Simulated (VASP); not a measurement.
# CoSn (P6/mmm) in VASP: a series of runs

The runs below take CoSn through single point, with PBEsol.

Program: VASP 6.6.1. These are calculated values, not measurements. Logs are shortened: lines on timing, memory, paths and dates and some standing lists are left out, and cuts for length are marked.

## Step 1: The cell of the first run

It takes space group P6/mmm (No. 191, hexagonal). Conventional cell: a = 5.011 Å, b = 5.011 Å, c = 4.269 Å, α = 90.00°, β = 90.00°, γ = 120.00°. Within 3.3 Å of Co (site symmetry mmm) lie 4 Co at 2.51 Å and 6 Sn at 2.51 to 2.58 Å. Within 3.4 Å of Sn (site symmetry -6m2) lie 6 Co at 2.58 Å and 3 Sn at 2.89 Å. Within 3.3 Å of Sn (site symmetry 6/mmm) lie 6 Co at 2.51 Å.

## Step 2: Single point, PBEsol (biaxial strain in the a-b plane: -4.0 %)

INCAR

```
SYSTEM = CoSn
PREC     = Accurate       ! precision mode
ENCUT    = 520            ! plane-wave cutoff, eV
EDIFF    = 1E-7           ! SCF threshold, eV
ISMEAR   = 0              ! smearing method
SIGMA    = 0.1            ! smearing width, eV
LREAL    = .False.        ! projectors in reciprocal space
LASPH    = .True.         ! aspherical terms in the spheres
NELM     = 100            ! most SCF steps
ALGO     = Fast           ! electronic algorithm
ISIF     = 2              ! what is computed and relaxed
LWAVE    = .False.        ! write WAVECAR
LCHARG   = .False.        ! write CHGCAR
GGA      = PS             ! functional
NBANDS   = 44             ! bands
```

KPOINTS

```
Automatic mesh
0
Gamma
  12 12 8
  0 0 0
```

POSCAR

```
CoSn
1.0
    5.0109271822      0.0000000000      0.0000000000
   -2.5054635911      4.3395902363      0.0000000000
    0.0000000000      0.0000000000      4.2685152126
Co Sn
3 3
Direct
    0.0000000000      0.5000000000      0.0000000000
    0.5000000000      0.5000000000      0.0000000000
    0.5000000000      0.0000000000      0.0000000000
    0.6666666667      0.3333333333      0.5000000000
    0.3333333333      0.6666666667      0.5000000000
    0.0000000000      0.0000000000      0.0000000000
```

Potentials or basis: VASP PAW PBE potentials, release 64 (Co, Sn_d).

Command:

```sh
$ cat potpaw_PBE.64/Co/POTCAR potpaw_PBE.64/Sn_d/POTCAR > POTCAR
$ mpirun -np 1 vasp_std > vasp.out
```

OUTCAR:

```text
SYSTEM = CoSn
   PREC = Accurate
   ENCUT = 520
   EDIFF = 1E-7
   ISMEAR = 0
   LREAL = .False.
   LASPH = .True.
   NELM = 100
   ISIF = 2
   GGA = PS

 ion  position               nearest neighbor table
   1  0.000  0.500  0.000-   2 2.51   2 2.51   6 2.51   6 2.51   3 2.51   3 2.51   5 2.58   5 2.58
                             4 2.58   4 2.58
   2  0.500  0.500  0.000-   1 2.51   1 2.51   6 2.51   3 2.51   3 2.51   6 2.51   5 2.58   5 2.58
                             4 2.58   4 2.58
   3  0.500  0.000  0.000-   6 2.51   6 2.51   1 2.51   2 2.51   2 2.51   1 2.51   5 2.58   5 2.58
                             4 2.58   4 2.58
   4  0.667  0.333  0.500-   1 2.58   1 2.58   3 2.58   3 2.58   2 2.58   2 2.58   5 2.89   5 2.89
                             5 2.89   6 3.60   6 3.60   6 3.60   6 3.60   6 3.60   6 3.60
   5  0.333  0.667  0.500-   1 2.58   1 2.58   3 2.58   3 2.58   2 2.58   2 2.58   4 2.89   4 2.89
                             4 2.89   6 3.60   6 3.60   6 3.60   6 3.60   6 3.60   6 3.60
   6  0.000  0.000  0.000-   3 2.51   3 2.51   1 2.51   1 2.51   2 2.51   2 2.51   5 3.60   4 3.60
                             5 3.60   4 3.60   4 3.60   5 3.60   5 3.60   4 3.60   5 3.60   5 3.60

  LATTYP: Found a hexagonal cell.
 ALAT       =     5.0109271822
 C/A-ratio  =     0.8518413973

  Lattice vectors:

 A1 = (   5.0109271822,   0.0000000000,   0.0000000000)
 A2 = (  -2.5054635911,   4.3395902363,   0.0000000000)
 A3 = (   0.0000000000,   0.0000000000,   4.2685152126)

Analysis of symmetry for initial positions (statically):
=====================================================================
 Subroutine PRICEL returns:
 Original cell was already a primitive cell.

 Routine SETGRP: Setting up the symmetry group for a
 hexagonal supercell.

 Subroutine GETGRP returns: Found 24 space group operations
 (whereof 24 operations were pure point group operations)
 out of a pool of 24 trial point group operations.

The static configuration has the point symmetry D_6h.

Analysis of symmetry for dynamics (positions and initial velocities):
=====================================================================
 Subroutine PRICEL returns:
 Original cell was already a primitive cell.

 Routine SETGRP: Setting up the symmetry group for a
 hexagonal supercell.

 Subroutine GETGRP returns: Found 24 space group operations
 (whereof 24 operations were pure point group operations)
 out of a pool of 24 trial point group operations.

The dynamic configuration has the point symmetry D_6h.

 Subroutine INISYM returns: Found 24 space group operations
 (whereof 24 operations are pure point group operations),
 and found     1 'primitive' translations

----------------------------------------------------------------------------------------

                                     Primitive cell

  volume of cell :      92.8204

  direct lattice vectors                    reciprocal lattice vectors
     5.010927182  0.000000000  0.000000000     0.199563866  0.115218252  0.000000000
    -2.505463591  4.339590236  0.000000000     0.000000000  0.230436503  0.000000000
     0.000000000  0.000000000  4.268515213     0.000000000  0.000000000  0.234273500

  length of vectors
     5.010927182  5.010927182  4.268515213     0.230436503  0.230436503  0.234273500

  position of ions in fractional coordinates (direct lattice)
     0.000000000  0.500000000  0.000000000
     0.500000000  0.500000000  0.000000000
     0.500000000  0.000000000  0.000000000
     0.666666667  0.333333333  0.500000000
     0.333333333  0.666666667  0.500000000
     0.000000000  0.000000000  0.000000000

  ion indices of the primitive-cell ions
   primitive index   ion index
                 1           1
                 2           2
                 3           3
                 4           4
                 5           5
                 6           6

----------------------------------------------------------------------------------------

 KPOINTS: Automatic mesh

Automatic generation of k-mesh.
 Grid dimensions read from file:
 generate k-points for:   12   12    8

 Generating k-lattice:

  Cartesian coordinates                     Fractional coordinates (reciprocal lattice)
     0.016630322  0.009601521  0.000000000     0.083333333 -0.000000000  0.000000000
     0.000000000  0.019203042  0.000000000     0.000000000  0.083333333  0.000000000
     0.000000000  0.000000000  0.029284188     0.000000000  0.000000000  0.125000000

  Length of vectors
     0.019203042  0.019203042  0.029284188

  Shift w.r.t. Gamma in fractional coordinates (k-lattice)
     0.000000000  0.000000000  0.000000000

 Subroutine IBZKPT returns following result:
 ===========================================

 Found     95 irreducible k-points:

 Following reciprocal coordinates:
            Coordinates               Weight
  0.000000  0.000000  0.000000      1.000000
  0.083333  0.000000  0.000000      6.000000
[... 34 lines left out ...]
   POTIM  = 0.5000    time-step for ionic-motion
   TEBEG  =    0.0;   TEEND  =   0.0 temperature during run
   PSTRESS=    0.0 pullay stress
   NELECT =      69.0000    total number of electrons
   NUPDOWN=      -1.0000    fix difference up-down
   EMIN   =  10.00;   EMAX   =-10.00  energy-range for DOS
   EFERMI =   0.00;   METHOD = LEGACY
   ISMEAR =     0;   SIGMA  =   0.10  broadening in eV -4-tet -1-fermi 0-gaus
   EFERMI_NEDOS =   21; number of points for ismear=-14 and -15
   IALGO  =     68    algorithm
   IMIX   =      4    mixing-type and parameters
     AMIX     =   0.40;   BMIX     =  1.00
     AMIX_MAG =   1.60;   BMIX_MAG =  1.00
  volume/ion in A,a.u.               =      15.47       104.40
  Fermi-wavevector in a.u.,A,eV,Ry     =   1.483007  2.802478 29.923441  2.199311
  Thomas-Fermi vector in A             =   2.596723
   LORBIT       =      0    0 simple, 1 ext, 2 COOP (PROOUT), +10 PAW based schemes
   GGA     = PS    functional components
   LHFCALC =     F    Hartree Fock is set to
   AEXX    =    0.0000 exact exchange contribution
   IVDW    =     0    specifies the selected vdW correction
   LEPSILON=     F    determine dielectric tensor
   LRPA    =     F    only Hartree local field effects (RPA)
 non-spin polarized calculation
 RMM-DIIS sequential band-by-band and
 Gauss-broadening in eV      SIGMA  =   0.10
  energy-cutoff  :      520.00
  volume of cell :       92.82
 maximum number of plane-waves:      2532
 NGX is ok and might be reduce to    40
   NGX = 19   NGY = 19   NGZ = 15

 number of electron      69.0000007 magnetization

 Free energy of the ion-electron system (eV)
  ---------------------------------------------------
  ext. energy  EPLUGINS =         0.00000000
  ---------------------------------------------------
  free energy    TOTEN  =       -36.61484544 eV

  energy without entropy =      -36.58993413  energy(sigma->0) =      -36.60238978

 E-fermi :  11.0571     XC(G=0): -12.4037

 val. band max:       11.0566775593   @ k =   0.4167   0.0833   0.5000
 cond. band min:      11.0709261284   @ k =   0.3333   0.1667   0.2500
 fundamental gap:      0.0142485691
 Fermi energy:        11.0570898924

 k-point     1 :       0.0000    0.0000    0.0000
  band No.  band energies     occupation
      1     -10.3811      2.00000
      2     -10.3811      2.00000
      3     -10.3319      2.00000
      4     -10.2553      2.00000
      5     -10.2503      2.00000
      6     -10.2503      2.00000
[... 36 lines left out ...]
     43      17.1162      0.00000
     44      17.5990      0.00000

 k-point     2 :       0.0833    0.0000    0.0000
  band No.  band energies     occupation
      1     -10.3911      2.00000
      2     -10.3874      2.00000
      3     -10.3308      2.00000
      4     -10.2633      2.00000
      5     -10.2569      2.00000
      6     -10.2542      2.00000
[... 36 lines left out ...]
     43      16.9327      0.00000
     44      16.9589      0.00000

 k-point     3 :       0.1667    0.0000    0.0000
  band No.  band energies     occupation
      1     -10.4141      2.00000
      2     -10.4047      2.00000
      3     -10.3268      2.00000
      4     -10.2732      2.00000
      5     -10.2696      2.00000
      6     -10.2588      2.00000
[... 976 lines left out ...]
     43      15.9579      0.00000
     44      17.7464      0.00000

 k-point    24 :       0.3333    0.0000    0.1250
  band No.  band energies     occupation
      1     -10.4608      2.00000
      2     -10.4470      2.00000
      3     -10.3092      2.00000
      4     -10.2912      2.00000
      5     -10.2813      2.00000
      6     -10.2486      2.00000
[... 36 lines left out ...]
     43      16.3255      0.00000
     44      17.9276      0.00000

 [... further k-points ...]

------------------------ aborting loop because EDIFF is reached ----------------------------------------

  FORCE on cell =-STRESS in cart. coord.  units (eV):
  Direction    XX          YY          ZZ          XY          YZ          ZX
  --------------------------------------------------------------------------------------
  -------------------------------------------------------------------------------------
  Total        9.2186574      9.2186574     -0.3329367      0.0000000      0.0000000     -0.0000000
  in kB      159.1236049    159.1236049     -5.7468339      0.0000000      0.0000000     -0.0000000
  external PRESSURE =     104.1667920 kB  Pullay stress =       0.0000000 kB

 VOLUME and BASIS-vectors are now :
 -----------------------------------------------------------------------------
  energy-cutoff  :      520.00
  volume of cell :       92.82
      direct lattice vectors                 reciprocal lattice vectors
     5.010927182  0.000000000  0.000000000     0.199563866  0.115218252  0.000000000
    -2.505463591  4.339590236  0.000000000     0.000000000  0.230436503  0.000000000
     0.000000000  0.000000000  4.268515213     0.000000000  0.000000000  0.234273500

 POSITION                                       TOTAL-FORCE (eV/Angst)
 -----------------------------------------------------------------------------------
     -1.25273      2.16980      0.00000        -0.000000      0.000000      0.000000
      1.25273      2.16980      0.00000        -0.000000      0.000000      0.000000
      2.50546      0.00000      0.00000        -0.000000      0.000000      0.000000
      2.50546      1.44653      2.13426        -0.000000      0.000000      0.000000
     -0.00000      2.89306      2.13426         0.000000     -0.000000      0.000000
      0.00000      0.00000      0.00000        -0.000000      0.000000      0.000000
 -----------------------------------------------------------------------------------
    total drift:                               -0.000000      0.000000     -0.000000

  FREE ENERGIE OF THE ION-ELECTRON SYSTEM (eV)
  ---------------------------------------------------
  free  energy   TOTEN  =       -36.6148454391 eV

  energy  without entropy=      -36.5899341260  energy(sigma->0) =      -36.60238978
```

It took 8.8 min on 1 thread of Intel Xeon 8259CL, shared host; peak memory 0.44 GiB.

Results:

* Free energy: -36.6148 eV
* Pressure: 10.4 GPa
* Band gap on the k mesh: zero (an odd number of electrons rules out a gap without spin polarisation)

Stress tensor (GPa, compression positive):
```
15.91  0.00  0.00
 0.00 15.91  0.00
 0.00  0.00 -0.57
```

Caveat: the cell differs from its parent crystal (biaxial strain in the a-b plane: -4.0 %); the stress differs along the axes, from -1 to 16 GPa; the PAW data sets were made with another functional, which shifts forces and pressure a little; spin-orbit coupling is left out, which moves the levels of the heavy elements; the run has no spin polarisation. Spin polarisation is off, so any magnetic state and its effect on volume and gap are missing.

## Step 3: Single point, PBEsol (biaxial strain in the a-b plane: -2.0 %, then relaxed in part)

INCAR

```
PREC = Accurate
ENCUT = 520
EDIFF = 1E-6
ISMEAR = 0
SIGMA = 0.1
LREAL = F
LASPH = T
NELM = 100
ALGO = Fast
ISIF = 2
LWAVE = F
LCHARG = F
GGA = PS
NBANDS = 44
```

KPOINTS

```
regular mesh
0
Gamma
  12 12 8
```

Edit POSCAR of step 2 so:

```diff
@@ -2,5 +2,5 @@
 1.0
-    5.0109271822      0.0000000000      0.0000000000
-   -2.5054635911      4.3395902363      0.0000000000
-    0.0000000000      0.0000000000      4.2685152126
+    5.1153214985      0.0000000000      0.0000000000
+   -2.5576607492      4.4299983662      0.0000000000
+    0.0000000000      0.0000000000      4.2125385875
 Co Sn
```

Potentials or basis: VASP PAW PBE potentials, release 64 (Co, Sn_d).

Command:

```sh
$ cat potpaw_PBE.64/Co/POTCAR potpaw_PBE.64/Sn_d/POTCAR > POTCAR
$ mpirun -np 1 vasp_std > vasp.out
```

Wall time 10 min (1 thread of Intel Xeon 8259CL, shared host); peak memory 0.45 GiB.

Results (log left out):

```yaml
Free_energy: -36.8948 eV
Pressure: 4.7 GPa
Band_gap_on_the_k_mesh: zero (an odd number of electrons rules out a gap without spin polarisation)
```

Stress tensor (GPa, compression positive):
```
 7.16  0.00  0.00
 0.00  7.16  0.00
 0.00  0.00 -0.14
```

Levels at points of the mesh, in eV from the Fermi level:
```csv
k point,band 32,band 33,band 34,band 35,band 36,band 37
"(0.00, 0.00, 0.00)",-0.41,-0.34,-0.34,0.65,0.83,1.51
"(0.50, 0.00, 0.00)",-0.39,-0.36,0.85,0.96,1.80,1.80
"(0.00, 0.00, 0.50)",-0.48,-0.42,-0.42,-0.36,-0.36,-0.08
"(0.50, 0.00, 0.50)",-0.74,-0.46,-0.44,-0.38,-0.05,0.49
```

Caveat: the cell differs from its parent crystal (biaxial strain in the a-b plane: -2.0 %, then relaxed in part); the stress differs along the axes, from -0 to 7 GPa; the PAW data sets were made with another functional, which shifts forces and pressure a little; spin-orbit coupling is left out, which moves the levels of the heavy elements; the run has no spin polarisation. Spin polarisation is off, so any magnetic state and its effect on volume and gap are missing.

## Step 4: Single point, PBEsol (biaxial strain in the a-b plane: -2.0 %)

INCAR

```
  PREC = Accurate
  ENCUT = 520
  EDIFF = 1E-6
  ISMEAR = 0
  SIGMA = 0.1
  LREAL = F
  LASPH = T
  NELM = 60
  ALGO = Fast
  ISIF = 2
  LWAVE = F
  LCHARG = F
  GGA = PS
  NBANDS = 44
```

KPOINTS

```
Automatic mesh
0
Gamma
  12 12 8
```

Edit POSCAR of step 3 so:

```diff
@@ -4,3 +4,3 @@
    -2.5576607492      4.4299983662      0.0000000000
-    0.0000000000      0.0000000000      4.2125385875
+    0.0000000000      0.0000000000      4.2184935500
 Co Sn
```

Command:

```sh
$ cat potpaw_PBE.64/Co/POTCAR potpaw_PBE.64/Sn_d/POTCAR > POTCAR
$ mpirun -np 1 vasp_std > vasp.out
```

Wall time 11 min (1 thread of Intel Xeon 8259CL, shared host); peak memory 0.45 GiB.

The run converged. Its results:

* Free energy: -36.8946 eV
* Pressure: 4.5 GPa
* Band gap on the k mesh: zero (an odd number of electrons rules out a gap without spin polarisation)

Stress tensor (GPa, compression positive):
```
 7.05  0.00  0.00
 0.00  7.05  0.00
 0.00  0.00 -0.55
```

Levels at points of the mesh, in eV from the Fermi level:
```tsv
k point	band 32	band 33	band 34	band 35	band 36	band 37
(0.00, 0.00, 0.00)	-0.41	-0.34	-0.34	0.65	0.82	1.51
(0.50, 0.00, 0.00)	-0.39	-0.36	0.85	0.95	1.79	1.79
(0.00, 0.00, 0.50)	-0.48	-0.42	-0.42	-0.36	-0.36	-0.07
(0.50, 0.00, 0.50)	-0.74	-0.46	-0.44	-0.37	-0.05	0.49
```

Caveat: the cell differs from its parent crystal (biaxial strain in the a-b plane: -2.0 %); the stress differs along the axes, from -1 to 7 GPa; the PAW data sets were made with another functional, which shifts forces and pressure a little; spin-orbit coupling is left out, which moves the levels of the heavy elements; the run has no spin polarisation. Spin polarisation is off, so any magnetic state and its effect on volume and gap are missing.

## Step 5: Single point, PBEsol (equal strain along all axes, cell held: +2.0 %)

INCAR

```
PREC = Accurate
ENCUT = 520
EDIFF = 1E-6
ISMEAR = 0
SIGMA = 0.1
LREAL = False
LASPH = True
NELM = 60
ALGO = Fast
ISIF = 2
LWAVE = False
LCHARG = False
GGA = PS
NBANDS = 44
```

KPOINTS is that of step 4.

Edit POSCAR of step 4 so:

```diff
@@ -2,5 +2,5 @@
 1.0
-    5.1153214985      0.0000000000      0.0000000000
-   -2.5576607492      4.4299983662      0.0000000000
-    0.0000000000      0.0000000000      4.2184935500
+    5.3241101287      0.0000000000      0.0000000000
+   -2.6620550643      4.6108146240      0.0000000000
+    0.0000000000      0.0000000000      4.2518413235
 Co Sn
```

Command:

```sh
$ cat potpaw_PBE.64/Co/POTCAR potpaw_PBE.64/Sn_d/POTCAR > POTCAR
$ mpirun -np 1 vasp_std > vasp.out
```

Wall time 7.9 min (1 thread of AMD EPYC 9755, shared host); peak memory 0.42 GiB.

It converged, with:

| Item | Value |
| --- | --- |
| Free energy | -36.8318 eV |
| Pressure | -7.5 GPa |
| Band gap on the k mesh | zero (an odd number of electrons rules out a gap without spin polarisation) |

Stress tensor (GPa, compression positive):
```
-7.50  0.00  0.00
 0.00 -7.50  0.00
 0.00  0.00 -7.59
```

Levels at points of the mesh, in eV from the Fermi level:
| k point | band 30 | band 31 | band 32 | band 33 | band 34 | band 35 | band 36 | band 37 | band 38 | band 39 |
| --- | --- | --- | --- | --- | --- | --- | --- | --- | --- | --- |
| (0.00, 0.00, 0.00) | -0.40 | -0.40 | -0.40 | -0.38 | -0.38 | 0.48 | 0.55 | 1.32 | 1.32 | 2.85 |
| (0.50, 0.00, 0.00) | -0.88 | -0.60 | -0.39 | -0.39 | 0.69 | 0.99 | 1.58 | 1.77 | 2.35 | 3.23 |
| (0.00, 0.00, 0.50) | -0.90 | -0.90 | -0.46 | -0.46 | -0.45 | -0.36 | -0.36 | -0.13 | 0.48 | 1.13 |
| (0.50, 0.00, 0.50) | -1.16 | -0.91 | -0.65 | -0.46 | -0.39 | -0.37 | -0.13 | 0.43 | 1.21 | 3.82 |

Caveat: the cell differs from its parent crystal (equal strain along all axes, cell held: +2.0 %); the cell stands under tension; the PAW data sets were made with another functional, which shifts forces and pressure a little; spin-orbit coupling is left out, which moves the levels of the heavy elements; the run has no spin polarisation.

## Step 6: Overview

| cell | further INCAR settings | gap on the mesh (eV) | pressure (GPa) |
| --- | --- | --- | --- |
| a = 5.011, b = 5.011, c = 4.269 Å, angles 90.0, 90.0, 120.0°, 6 atoms | ALGO = Fast; EDIFF = 1e-07; NBANDS = 44 | none | 10.4 |
| a = 5.115, b = 5.115, c = 4.213 Å, angles 90.0, 90.0, 120.0°, 6 atoms | ALGO = Fast; EDIFF = 1e-06; NBANDS = 44 | none | 4.7 |
| a = 5.115, b = 5.115, c = 4.218 Å, angles 90.0, 90.0, 120.0°, 6 atoms | ALGO = Fast; EDIFF = 1e-06; NBANDS = 44 | none | 4.5 |
| a = 5.324, b = 5.324, c = 4.252 Å, angles 90.0, 90.0, 120.0°, 6 atoms | ALGO = Fast; EDIFF = 1e-06; NBANDS = 44 | none | -7.5 |

Alike in all rows: task single point; level PBEsol; potentials or basis VASP PAW PBE potentials, release 64 (Co, Sn_d); no spin polarisation; k mesh 12 × 12 × 8; cutoff (eV) 520; smearing gaussian 0.1 eV.

Caveats: the PAW data sets were made with another functional, which shifts forces and pressure a little; spin-orbit coupling is left out, which moves the levels of the heavy elements; the run has no spin polarisation; the stress differs along the axes, from -1 to 16 GPa (at least some runs); the stress differs along the axes, from -0 to 7 GPa (at least some runs); the stress differs along the axes, from -1 to 7 GPa (at least some runs); the cell stands under tension (at least some runs).

Absolute energies hang on the potentials; compare differences alone.

The gap in the log of VASP goes by the Fermi energy; the results here count the filled bands.